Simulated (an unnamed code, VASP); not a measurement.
One calculation of MnI3, two programs

```
Mn I
1.0
     5.69000    0.00000    0.00000
     0.00000    5.69000    0.00000
     0.00000    0.00000    5.69000
Mn I
1 3
Direct
  0.00000 0.00000 0.00000
  0.50000 0.00000 0.00000
  0.00000 0.00000 0.50000
  0.00000 0.50000 0.00000
```

Alike in both runs: task single point; functional PBE; k mesh 4 × 4 × 4; occupations gaussian, width 0.05 eV; collinear spin; Hubbard terms Mn d U = 3.9 eV.

|  | VASP | unnamed code |
| --- | --- | --- |
| version | VASP 6.6.1 | unnamed code |
| potentials or method | VASP PAW PBE potentials, release 64 (Mn_pv, I) | scalar-relativistic, plane waves, PAW |
| plane-wave cutoff (eV) | 500 | 420 |
| valence electrons in the cell | 34 | 66 |

|  | VASP | unnamed code | unnamed code less VASP |
| --- | --- | --- | --- |
| gap on the k mesh at the Fermi level (eV) | none | none | - |
| pressure (GPa) | 0.4 | 0.6 | +0.17 |
| net moment per atom (μB) | 1.09 | 1.09 | 0.000 |
| size of the moment on the site where the two differ most (μB) | 4.51 | 4.55 | +0.033 |

Site moments also hang on the region over which each program counts them. The programs project onto different local orbitals, so the same U acts differently, and such runs can settle in different states. A gap of «none» marks a metal or a gap that the smearing closes. VASP's potentials hold 34 valence electrons a cell and the unnamed code's 66, so a difference there can come from the potentials and not from the codes. The unnamed code's warnings: filled band counts differ across k points.

Neither program's run includes spin-orbit coupling.

Run times:

|  | VASP | unnamed code |
| --- | --- | --- |
| wall time | not given | 5.9 s |
| run on | 1 core | 2 threads |
| processor | Intel Xeon 8259CL | Arm Neoverse V2 |
| launch command | `mpirun -np 1 vasp_std > vasp.out` | `dft run input.yaml --threads 2 --pin off --max-ram 2662MiB --backend cpu --events-out ev --progress --plain --runs-dir out` |

Each run was timed once on a shared host, so it is rough. A run may also have computed things that aren't shown. The unnamed code was a development build. These times show the scale of the cost.
